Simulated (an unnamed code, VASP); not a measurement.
**One calculation of InSb, two programs**

The input INCAR:

```
  PREC = Accurate
  ENCUT = 500
  EDIFF = 1E-7
  ISMEAR = -1
  SIGMA = 0.08
  LREAL = False
  LASPH = True
  NELM = 120
  ALGO = Normal
  ISIF = 3
  LWAVE = False
  LCHARG = False
  GGA = PE
  IBRION = 2
  NSW = 60
  EDIFFG = -0.005
  GGA_COMPAT = False
  NELMIN = 4
```

Contents of KPOINTS:

```
Automatic mesh
0
Gamma
  11 11 11
```

File POSCAR:

```
InSb
1.0
    3.4033093062      0.0000000000      0.0000000000
    0.0000000000      3.4033093062      0.0000000000
    0.0000000000      0.0000000000      3.4033093062
In Sb
1 1
Direct
    0.0000000000      0.0000000000      0.0000000000
    0.5000000000      0.5000000000      0.5000000000
```

Input for the unnamed code:

```yaml
crystal:
  lattice:
    - [3.4033093062, 0.0, 0.0]
    - [0.0, 3.4033093062, 0.0]
    - [0.0, 0.0, 3.4033093062]
  atoms:
    - { symbol: In, position: [0.0, 0.0, 0.0] }
    - { symbol: Sb, position: [0.5, 0.5, 0.5] }
kpoints:
  mp_grid: { grid: [11, 11, 11] }
scf:
  occupations: { method: fermi_dirac, width: 0.08 }
hamiltonian:
  xc: pbe
  pseudopotentials: { kind: paw }
output:
  forces: true
  stress: true
relax:
  f_tol: 0.005
  max_steps: 40
  cell: {}
```

Alike in both runs: task relaxation of cell and atoms; functional PBE; k mesh 11 × 11 × 11; occupations fermi-dirac, width 0.08 eV; no spin polarisation.

|  | VASP | unnamed code |
| --- | --- | --- |
| version | VASP 6.6.1 | unnamed code |
| potentials or method | VASP PAW PBE potentials, release 64 (In_d, Sb) | PAW with the unnamed code's default frozen-core files, scalar-relativistic |
| plane-wave cutoff (eV) | 500 | 420 |
| valence electrons in the cell | 18 | 28 |

|  | VASP | unnamed code | unnamed code less VASP |
| --- | --- | --- | --- |
| relaxed volume (Å³/atom) | 27.53 | 27.57 | +0.041 |
| relaxed length of the cell vector where the two differ most in proportion (Å) | 3.804 | 3.806 | +0.0019 |

VASP's potentials hold 18 valence electrons a cell and the unnamed code's 28, so a difference there can come from the potentials and not from the codes.

Neither program's run includes spin-orbit coupling. Noted on VASP's run: the volume moved by over 15 %.

How long it took:

- unnamed code: 22 s of wall time on 1 thread of an Arm Neoverse V2, started by `dft run input.yaml --threads 1 --pin off --max-ram 2048MiB --backend cpu --events-out ev --progress --plain --runs-dir out`.

Each time is that of a single run on a shared host, so it is rough. The unnamed code's time covers its whole relaxation, of 9 steps. The unnamed code was a development build. These times show the scale of the cost.
